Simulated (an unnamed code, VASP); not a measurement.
Two plane-wave programs on RbNa2

```xyz
6
Lattice="3.8886 0.0000 0.0000 0.0000 3.8886 0.0000 0.0000 0.0000 11.2138" Properties=species:S:1:pos:R:3 pbc="T T T"
Rb    0.0000    0.0000    0.0000
Rb    1.9443    1.9443    5.6069
Na    0.0000    1.9443    1.4017
Na    0.0000    1.9443    7.0086
Na    1.9443    0.0000    4.2052
Na    1.9443    0.0000    9.8121
```

Change from the starting cell: species swapped into the ZnCl2 type (P4_2/nmc, No. 137).

Alike in both runs: task relaxation of cell and atoms; functional PBE; k mesh 4 × 4 × 2; occupations gaussian, width 0.1 eV; no spin polarisation.

|  | VASP | unnamed code |
| --- | --- | --- |
| version | VASP 6.6.1 | unnamed code |
| potentials or method | VASP PAW PBE potentials, release 64 (Rb_sv, Na_pv) | scalar-relativistic, plane waves, PAW |
| plane-wave cutoff (eV) | 600 | 420 |
| valence electrons in the cell | 46 | 54 |

```csv
,VASP,unnamed code,unnamed code less VASP
"gap on the k mesh at the Fermi level, each at its own relaxed structure (eV)",none,none,-
relaxed volume (Å³/atom),55.98,57.81,+1.828
relaxed length of the cell vector where the two differ most in proportion (Å),4.908,5.018,+0.1097
```

A gap of «none» marks a metal or a gap that the smearing closes. VASP's potentials hold 46 valence electrons a cell and the unnamed code's 54, so a difference there can come from the potentials and not from the codes.

The k mesh is coarse, so the values compare programs but aren't converged. Noted on VASP's run: the volume moved by over 15 %.

Wall times: PBE cell relaxation in the unnamed code, 2.2 min on one thread of Arm Neoverse N1. The times give a sense of scale, and aren't a controlled comparison. The hosts were shared with other jobs. The unnamed code was a development build.
